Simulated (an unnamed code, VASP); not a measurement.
Given: the input of a run of the unnamed code on Gd.

Contents of input.yaml:

```yaml
crystal:
  lattice:
    - [3.636, 0.0, 0.0]
    - [-1.818, 3.1488683682, 0.0]
    - [0.0, 0.0, 5.7826]
  atoms:
    - { symbol: Gd, position: [0.6666666667, 0.3333333333, 0.75], spin: 7.0 }
    - { symbol: Gd, position: [0.3333333333, 0.6666666667, 0.25], spin: 7.0 }
hamiltonian:
  xc: pbe
  pseudopotentials: { kind: paw }
magnetization:
  spin_polarized: true
kpoints:
  mp_grid: { grid: [8, 8, 5] }
scf:
  occupations: { method: gaussian, width: 0.025 }
output:
  forces: true
  stress: true
  eigenvalues: true
```

Potentials or basis: unnamed-code PAW.

The run is started by

```console
$ dft run input.yaml --threads 2 --pin off --max-ram 5632MiB --backend cpu --events-out ev --progress --plain --runs-dir out
```

Problem. Set up the same calculation for VASP 6.6.1. Potentials there: VASP PAW PBE potentials, release 64 (Gd).

Solution. As run (the cutoff follows the program's own potentials):

Contents of INCAR:

```
SYSTEM = Gd
PREC = Accurate
ENCUT = 520
EDIFF = 1E-6
ISMEAR = 0
SIGMA = 0.025
LREAL = .FALSE.
LASPH = .TRUE.
NELM = 150
ALGO = Normal
ISIF = 2
LWAVE = .FALSE.
LCHARG = .FALSE.
ISPIN = 2
MAGMOM = 7 7
LORBIT = 11
LMAXMIX = 6
GGA = PE
NBANDS = 29
```

File KPOINTS:

```
regular mesh
0
G
  8 8 5
  0 0 0
```

The input POSCAR:

```
Gd
1.0
    3.6360000000      0.0000000000      0.0000000000
   -1.8180000000      3.1488683682      0.0000000000
    0.0000000000      0.0000000000      5.7826000000
Gd
2
Direct
    0.6666666667      0.3333333333      0.7500000000
    0.3333333333      0.6666666667      0.2500000000
```

Potentials or basis: VASP PAW PBE potentials, release 64 (Gd).

Launch:

```console
$ cat potpaw_PBE.64/Gd/POTCAR > POTCAR
$ mpirun -np 1 vasp_std > vasp.out
```

Both were run:

|  | VASP | unnamed code | unnamed code less VASP |
| --- | --- | --- | --- |
| gap on the k mesh at the Fermi level (eV) | none | none | - |
| pressure (GPa) | 0.3 | 0.6 | +0.29 |
| traceless stress, the component that is largest in VASP (GPa) | 0.25 | 0.26 | +0.008 |
| net moment per atom (μB) | 7.60 | 7.60 | +0.001 |
| size of the moment on the site where the two differ most (μB) | 6.98 | 7.33 | +0.347 |

Site moments also hang on the region over which each program counts them. A gap of «none» marks a metal or a gap that the smearing closes. The functional is the same, so the differences come from potentials, cutoffs and numerics.

Spin-orbit coupling is off throughout.

Cost of the runs:

- unnamed code: 11 s of wall time on 2 threads of an Intel Xeon at 2.5 GHz (Skylake/Cascade Lake), started by `dft run input.yaml --threads 2 --pin off --max-ram 5632MiB --backend cpu --events-out ev --progress --plain --runs-dir out`.

Each run was timed once on a shared host, so it is rough. A time includes anything else that the run computed. The unnamed code was a development build. These times show the scale of the cost.
